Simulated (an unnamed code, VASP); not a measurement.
**Co: VASP beside the unnamed code**

```
Co
1.0
     2.42671    0.00000    0.00000
    -1.21335    2.10159    0.00000
     0.00000    0.00000    3.92001
Co
2
Direct
  0.33333 0.66667 0.25000
  0.66667 0.33333 0.75000
```

Alike in both runs: functional LDA; k mesh 9 × 9 × 6; occupations gaussian, width 0.1 eV; collinear spin.

The unnamed code relaxed the structure, and its values are those at the end. VASP's run is a single point on that final structure, the one shown.

|  | VASP | unnamed code |
| --- | --- | --- |
| version | VASP 6.6.1 | unnamed code |
| potentials or method | VASP PAW LDA potentials, release 64 (Co) | scalar-relativistic, plane waves, PAW |
| plane-wave cutoff (eV) | 520 | 420 |
| valence electrons in the cell | 18 | 34 |

```tsv
	VASP	unnamed code	unnamed code less VASP
gap on the k mesh at the Fermi level (eV)	none	none	-
pressure (GPa)	-0.9	0.0	+0.89
net moment per atom (μB)	1.49	1.49	+0.006
size of the moment on the site where the two differ most (μB)	1.48	1.54	+0.059
```

LDA's correlation is that of Perdew and Zunger in VASP and of Perdew and Wang (1992) in the unnamed code. Site moments also hang on the region over which each program counts them. A gap of «none» marks a metal or a gap that the smearing closes. VASP's potentials hold 18 valence electrons a cell and the unnamed code's 34, so a difference there can come from the potentials and not from the codes.

Run times:

|  | VASP | unnamed code |
| --- | --- | --- |
| wall time | not given | 12 s |
| run on | 1 core | 2 threads |
| processor | Intel Xeon Platinum 8259CL (Skylake/Cascade Lake) | Intel Xeon Platinum 8259CL (Skylake/Cascade Lake) |
| launch command | `mpirun -np 1 vasp_std > vasp.out` | `dft run input.yaml --threads 2 --pin off --max-ram 5120MiB --backend cpu --events-out ev --progress --plain --runs-dir out` |

Each run was timed once on a shared host, so it is rough. The unnamed code's time covers its whole relaxation, of 7 steps. The unnamed code was a development build. These times show the scale of the cost.
